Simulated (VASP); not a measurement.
# SrCl2 (Fm-3m) in VASP: single point with r2SCAN

Aim: the single point of SrCl2 with r2SCAN.

Everything below comes from runs of VASP 6.6.1. Logs are shortened: lines on timing, memory, paths and dates and some standing lists are left out, and cuts for length are marked.

### 1 The cell of the first run

The structure is cubic, space group Fm-3m (No. 225). The conventional cell has a = 7.092 Å, b = 7.092 Å, c = 7.092 Å, α = 90.00°, β = 90.00°, γ = 90.00°. Sr (site symmetry m-3m) has 8 Cl at 3.07 Å within 4.0 Å. Cl (site symmetry -43m) has 4 Sr at 3.07 Å and 6 Cl at 3.55 Å within 4.0 Å.

### 2 Single point, r2SCAN

POSCAR reads:

```
SrCl2
1.0
    0.0000000000      3.5461420000      3.5461420000
    3.5461420000      0.0000000000      3.5461420000
    3.5461420000      3.5461420000      0.0000000000
Sr Cl
1 2
Direct
    0.0000000000      0.0000000000      0.0000000000
    0.2500000000      0.2500000000      0.2500000000
    0.7500000000      0.7500000000      0.7500000000
```

INCAR.step1 reads:

```
SYSTEM = SrCl2
ALGO     = Normal         ! electronic algorithm
EDIFF    = 1E-5           ! SCF threshold, eV
ENCUT    = 550            ! plane-wave cutoff, eV
GGA      = PE             ! functional
GGA_COMPAT= .False.      
ISMEAR   = 1              ! smearing method
LASPH    = .True.         ! aspherical terms in the spheres
LCHARG   = .False.        ! write CHGCAR
LREAL    = .False.        ! projectors in reciprocal space
LWAVE    = .True.         ! write WAVECAR
NBANDS   = 19             ! bands
NELM     = 120            ! most SCF steps
PREC     = Accurate       ! precision mode
SIGMA    = 0.022          ! smearing width, eV
```

INCAR.step2 reads:

```
SYSTEM = SrCl2
ALGO     = Normal         ! electronic algorithm
EDIFF    = 1E-6           ! SCF threshold, eV
ENCUT    = 550            ! plane-wave cutoff, eV
GGA_COMPAT= .False.      
ISIF     = 2              ! what is computed and relaxed
ISMEAR   = 1              ! smearing method
ISTART   = 1            
LASPH    = .True.         ! aspherical terms in the spheres
LCHARG   = .False.        ! write CHGCAR
LMIXTAU  = .True.       
LREAL    = .False.        ! projectors in reciprocal space
LWAVE    = .False.        ! write WAVECAR
METAGGA  = R2SCAN         ! meta-GGA
NBANDS   = 19             ! bands
NELM     = 120            ! most SCF steps
PREC     = Accurate       ! precision mode
SIGMA    = 0.022          ! smearing width, eV
```

KPOINTS reads:

```
k-points
0
Gamma
  5 5 5
  0 0 0
```

Potentials or basis: VASP PAW PBE potentials, release 64 (Sr_sv, Cl).

The run is started by

```sh
cat potpaw_PBE.64/Sr_sv/POTCAR potpaw_PBE.64/Cl/POTCAR > POTCAR
cp INCAR.step1 INCAR
mpirun -np 1 vasp_std > vasp.out
cp INCAR.step2 INCAR
mpirun -np 1 vasp_std > vasp.out
```

OUTCAR:

```text
SYSTEM = SrCl2
   EDIFF = 1E-6
   ENCUT = 550
   ISIF = 2
   ISMEAR = 1
   ISTART = 1
   LASPH = .True.
   LREAL = .False.
   METAGGA = R2SCAN
   NELM = 120
   PREC = Accurate

 ion  position               nearest neighbor table
   1  0.000  0.000  0.000-   2 3.07   3 3.07   3 3.07   3 3.07   3 3.07   2 3.07   2 3.07   2 3.07

   2  0.250  0.250  0.250-   1 3.07   1 3.07   1 3.07   1 3.07
   3  0.750  0.750  0.750-   1 3.07   1 3.07   1 3.07   1 3.07

  LATTYP: Found a face centered cubic cell.
 ALAT       =     7.0922840000

  Lattice vectors:

 A1 = (   0.0000000000,   3.5461420000,   3.5461420000)
 A2 = (   3.5461420000,   0.0000000000,   3.5461420000)
 A3 = (   3.5461420000,   3.5461420000,   0.0000000000)

Analysis of symmetry for initial positions (statically):
=====================================================================
 Subroutine PRICEL returns:
 Original cell was already a primitive cell.

 Routine SETGRP: Setting up the symmetry group for a
 face centered cubic supercell.

 Subroutine GETGRP returns: Found 48 space group operations
 (whereof 48 operations were pure point group operations)
 out of a pool of 48 trial point group operations.

The static configuration has the point symmetry O_h .

Analysis of symmetry for dynamics (positions and initial velocities):
=====================================================================
 Subroutine PRICEL returns:
 Original cell was already a primitive cell.

 Routine SETGRP: Setting up the symmetry group for a
 face centered cubic supercell.

 Subroutine GETGRP returns: Found 48 space group operations
 (whereof 48 operations were pure point group operations)
 out of a pool of 48 trial point group operations.

The dynamic configuration has the point symmetry O_h .

 Subroutine INISYM returns: Found 48 space group operations
 (whereof 48 operations are pure point group operations),
 and found     1 'primitive' translations

----------------------------------------------------------------------------------------

                                     Primitive cell

  volume of cell :      89.1863

  direct lattice vectors                    reciprocal lattice vectors
     0.000000000  3.546142000  3.546142000    -0.140998302  0.140998302  0.140998302
     3.546142000  0.000000000  3.546142000     0.140998302 -0.140998302  0.140998302
     3.546142000  3.546142000  0.000000000     0.140998302  0.140998302 -0.140998302

  length of vectors
     5.015002111  5.015002111  5.015002111     0.244216223  0.244216223  0.244216223

  position of ions in fractional coordinates (direct lattice)
     0.000000000  0.000000000  0.000000000
     0.250000000  0.250000000  0.250000000
     0.750000000  0.750000000  0.750000000

  ion indices of the primitive-cell ions
   primitive index   ion index
                 1           1
                 2           2
                 3           3

----------------------------------------------------------------------------------------

 KPOINTS: k-points

Automatic generation of k-mesh.
 Grid dimensions read from file:
 generate k-points for:    5    5    5

 Generating k-lattice:

  Cartesian coordinates                     Fractional coordinates (reciprocal lattice)
    -0.028199660  0.028199660  0.028199660     0.200000000  0.000000000  0.000000000
     0.028199660 -0.028199660  0.028199660     0.000000000  0.200000000  0.000000000
     0.028199660  0.028199660 -0.028199660     0.000000000  0.000000000  0.200000000

  Length of vectors
     0.048843245  0.048843245  0.048843245

  Shift w.r.t. Gamma in fractional coordinates (k-lattice)
     0.000000000  0.000000000  0.000000000

 Subroutine IBZKPT returns following result:
 ===========================================

 Found     10 irreducible k-points:

 Following reciprocal coordinates:
            Coordinates               Weight
  0.000000  0.000000  0.000000      1.000000
  0.200000  0.000000  0.000000      8.000000
  0.400000  0.000000  0.000000      8.000000
  0.200000  0.200000  0.000000      6.000000
  0.400000  0.200000  0.000000     24.000000
 -0.400000  0.200000  0.000000     24.000000
 -0.200000  0.200000  0.000000     12.000000
  0.400000  0.400000  0.000000      6.000000
 -0.400000  0.400000  0.000000     12.000000
 -0.400000  0.400000  0.200000     24.000000
   k-points           NKPTS =     10   k-points in BZ     NKDIM =     10   number of bands    NBANDS=     19
   number of dos      NEDOS =    301   number of ions     NIONS =      3
   total plane-waves  NPLWV =  64000
   dimension x,y,z NGX =    40 NGY =   40 NGZ =   40
   dimension x,y,z NGXF=    80 NGYF=   80 NGZF=   80
   ions per type =               1   2
   NGX,Y,Z   is equivalent  to a cutoff of  13.26, 13.26, 13.26 a.u.
   NGXF,Y,Z  is equivalent  to a cutoff of  26.52, 26.52, 26.52 a.u.
 SYSTEM =  SrCl2
   PREC   = accura    normal or accurate (medium, high low for compatibility)
   ISTART =      1    job   : 0-new  1-cont  2-samecut
   ICHARG =      0    charge: 1-file 2-atom 10-const
   ISPIN  =      1    spin polarized calculation?
   LNONCOLLINEAR =      F non collinear calculations
   LSORBIT =      F    spin-orbit coupling
   LASPH  =      T    aspherical Exc in radial PAW
   ENCUT  =  550.0 eV  40.42 Ry    6.36 a.u.   9.59  9.59  9.59*2*pi/ulx,y,z
   NELM   =    120;   NELMIN=  2; NELMDL=  0     # of ELM steps
   EDIFF  = 0.1E-05   stopping-criterion for ELM
   LREAL  =      F    real-space projection
   EDIFFG = 0.1E-04   stopping-criterion for IOM
   NSW    =      0    number of steps for IOM
   IBRION =     -1    ionic relax: 0-MD 1-quasi-New 2-CG
   NFREE  =      0    steps in history (QN), initial steepest desc. (CG)
   ISIF   =      2    stress and relaxation
   ISYM   =      2    0-nonsym 1-usesym 2-fastsym
   POTIM  = 0.5000    time-step for ionic-motion
   TEBEG  =    0.0;   TEEND  =   0.0 temperature during run
   PSTRESS=    0.0 pullay stress
   NELECT =      24.0000    total number of electrons
   NUPDOWN=      -1.0000    fix difference up-down
   EMIN   =  10.00;   EMAX   =-10.00  energy-range for DOS
   EFERMI =   0.00;   METHOD = LEGACY
   ISMEAR =     1;   SIGMA  =   0.02  broadening in eV -4-tet -1-fermi 0-gaus
   EFERMI_NEDOS =   21; number of points for ismear=-14 and -15
   IALGO  =     38    algorithm
   IMIX   =      4    mixing-type and parameters
     AMIX     =   0.40;   BMIX     =  1.00
     AMIX_MAG =   1.60;   BMIX_MAG =  1.00
  volume/ion in A,a.u.               =      29.73       200.62
  Fermi-wavevector in a.u.,A,eV,Ry     =   1.056929  1.997306 15.199052  1.117099
  Thomas-Fermi vector in A             =   2.192183
   LORBIT       =      0    0 simple, 1 ext, 2 COOP (PROOUT), +10 PAW based schemes
   METAGGA = R2SCAN    functional components
   LHFCALC =     F    Hartree Fock is set to
   AEXX    =    0.0000 exact exchange contribution
   IVDW    =     0    specifies the selected vdW correction
   LEPSILON=     F    determine dielectric tensor
   LRPA    =     F    only Hartree local field effects (RPA)
 non-spin polarized calculation
 Methfessel and Paxton  Order N= 1 SIGMA  =   0.02
  energy-cutoff  :      550.00
  volume of cell :       89.19
 maximum number of plane-waves:      2637
 NGX is ok and might be reduce to    40

 number of electron      23.9999997 magnetization

 Free energy of the ion-electron system (eV)
  ---------------------------------------------------
  ext. energy  EPLUGINS =         0.00000000
  ---------------------------------------------------
  free energy    TOTEN  =       -35.68322608 eV

  energy without entropy =      -35.68334853  energy(sigma->0) =      -35.68326690

 E-fermi :  -0.5812     XC(G=0):  -8.5409

 val. band max:       -0.5997050366   @ k =  -0.4000   0.4000   0.0000
 cond. band min:       5.2481357177   @ k =   0.0000   0.0000   0.0000
 fundamental gap:      5.8478407543
 Fermi energy:        -0.5811836279

 k-point     1 :       0.0000    0.0000    0.0000
  band No.  band energies     occupation
      1     -34.6537      2.00000
      2     -16.0033      2.00000
      3     -16.0033      2.00000
      4     -16.0033      2.00000
      5     -14.2719      2.00000
      6     -13.4949      2.00000
[... 11 lines left out ...]
     18       9.0032      0.00000
     19       9.2387      0.00000

 k-point     2 :       0.2000    0.0000    0.0000
  band No.  band energies     occupation
      1     -34.6529      2.00000
      2     -16.0943      2.00000
      3     -16.0070      2.00000
      4     -16.0070      2.00000
      5     -14.1027      2.00000
      6     -13.5647      2.00000
[... 11 lines left out ...]
     18       8.6719      0.00000
     19       9.6590      0.00000

 k-point     3 :       0.4000    0.0000    0.0000
  band No.  band energies     occupation
      1     -34.6516      2.00000
      2     -16.2128      2.00000
      3     -16.0130      2.00000
      4     -16.0130      2.00000
      5     -13.9155      2.00000
      6     -13.6105      2.00000
[... 11 lines left out ...]
     18       8.5683      0.00000
     19       8.6221      0.00000

 k-point     4 :       0.2000    0.2000    0.0000
  band No.  band energies     occupation
      1     -34.6526      2.00000
      2     -16.1162      2.00000
      3     -16.0121      2.00000
      4     -16.0121      2.00000
      5     -14.0391      2.00000
      6     -13.5935      2.00000
[... 99 lines left out ...]
     18       8.0136      0.00000
     19       9.8488      0.00000

 k-point     9 :      -0.4000    0.4000    0.0000
  band No.  band energies     occupation
      1     -34.6506      2.00000
      2     -16.2387      2.00000
      3     -16.0784      2.00000
      4     -16.0255      2.00000
      5     -13.7465      2.00000
      6     -13.6481      2.00000
[... 11 lines left out ...]
     18       9.4886      0.00000
     19       9.6003      0.00000

 k-point    10 :      -0.4000    0.4000    0.2000
  band No.  band energies     occupation
      1     -34.6507      2.00000
      2     -16.1942      2.00000
      3     -16.1107      2.00000
      4     -16.0250      2.00000
      5     -13.7079      2.00000
      6     -13.7046      2.00000
[... 11 lines left out ...]
     18       9.1276      0.00000
     19       9.9158      0.00000

------------------------ aborting loop because EDIFF is reached ----------------------------------------

  FORCE on cell =-STRESS in cart. coord.  units (eV):
  Direction    XX          YY          ZZ          XY          YZ          ZX
  --------------------------------------------------------------------------------------
  -------------------------------------------------------------------------------------
  Total       -0.7628228     -0.7628228     -0.7628228     -0.0000000     -0.0000000      0.0000000
  in kB      -13.7036386    -13.7036386    -13.7036386     -0.0000000     -0.0000000      0.0000000
  external PRESSURE =     -13.7036386 kB  Pullay stress =       0.0000000 kB

 VOLUME and BASIS-vectors are now :
 -----------------------------------------------------------------------------
  energy-cutoff  :      550.00
  volume of cell :       89.19
      direct lattice vectors                 reciprocal lattice vectors
     0.000000000  3.546142000  3.546142000    -0.140998302  0.140998302  0.140998302
     3.546142000  0.000000000  3.546142000     0.140998302 -0.140998302  0.140998302
     3.546142000  3.546142000  0.000000000     0.140998302  0.140998302 -0.140998302

 POSITION                                       TOTAL-FORCE (eV/Angst)
 -----------------------------------------------------------------------------------
      0.00000      0.00000      0.00000         0.000000      0.000000     -0.000000
      1.77307      1.77307      1.77307        -0.000000     -0.000000     -0.000000
      5.31921      5.31921      5.31921         0.000000      0.000000      0.000000
 -----------------------------------------------------------------------------------
    total drift:                               -0.000000     -0.000000      0.000000

  FREE ENERGIE OF THE ION-ELECTRON SYSTEM (eV)
  ---------------------------------------------------
  free  energy   TOTEN  =       -35.6832260779 eV

  energy  without entropy=      -35.6833485297  energy(sigma->0) =      -35.68326690
```

Wall time 3 min (1 thread of Intel Xeon (Emerald Rapids), shared host); peak memory 0.26 GiB.

What came out:

| Quantity | Value |
| --- | --- |
| Free energy | -35.6832 eV |
| Pressure | -1.4 GPa |
| Band gap on the k mesh | 5.85 eV (least direct gap 6.11 eV) |

Levels at points of the mesh, in eV from the valence-band top:
| k point | band 9 | band 10 | band 11 | band 12 | band 13 | band 14 | band 15 | band 16 |
| --- | --- | --- | --- | --- | --- | --- | --- | --- |
| (0.00, 0.00, 0.00) | -1.92 | -0.26 | -0.26 | -0.26 | 5.85 | 6.76 | 6.76 | 9.60 |

Caveat: the PAW data sets were made with another functional, which shifts forces and pressure a little; an odd mesh through Γ misses points on the zone boundary, where band edges can lie.
